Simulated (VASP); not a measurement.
Wanted: the native input for a VASP 6.6.1 run.

* Task: single point
* Functional: PBEsol
* Potentials or basis: VASP PAW PBE potentials, release 64 (Mo_sv)
* Cutoff: 520 eV
* k mesh: 18 × 18 × 18
* Occupations: gaussian, width 0.15 eV
* Spin: no spin polarisation
* Dipole correction: no
* Further INCAR settings: ALGO = Normal; EDIFF = 1e-06; NBANDS = 13

The structure of Mo lies in POSCAR:

```
Mo
1.0
    2.8722859171      0.0000000000      0.0000000000
   -1.4361429585      2.4874725711      0.0000000000
    0.0000000000      0.0000000000      2.6190602175
Mo
1
Direct
    0.0000000000      0.0000000000      0.5000000000
```

This isn't the form of Mo at room conditions, which is bcc.

This cell differs from its parent crystal: strain +0.050 along x and y, +0.025 along z.

These files were run (other wordings do the same):

INCAR

```
SYSTEM = Mo
ALGO = Normal
EDIFF = 1E-6
ENCUT = 520
GGA = PS
ISIF = 2
ISMEAR = 0
LASPH = .TRUE.
LCHARG = .FALSE.
LREAL = .FALSE.
LWAVE = .FALSE.
NBANDS = 13
NELM = 100
PREC = Accurate
SIGMA = 0.15
```

KPOINTS

```
k-points
0
G
  18 18 18
  0 0 0
```

Potentials or basis: VASP PAW PBE potentials, release 64 (Mo_sv).

Run with:

```bash
$ cat potpaw_PBE.64/Mo_sv/POTCAR > POTCAR
$ mpirun -np 1 vasp_std > vasp.out
```

It gave:

The pressure is -23.4 GPa and the band gap on the k mesh is zero (bands 7 and 8 overlap by 1.44 eV).

Caveat: the cell differs from its parent crystal (strain +0.050 along x and y, +0.025 along z); the cell stands under tension; the PAW data sets were made with another functional, which shifts forces and pressure a little.

It took 25 s on 1 thread of Intel(R) Xeon(R) Platinum 8559C (Emerald Rapids), with other jobs on the host, peak memory 0.2 GiB.
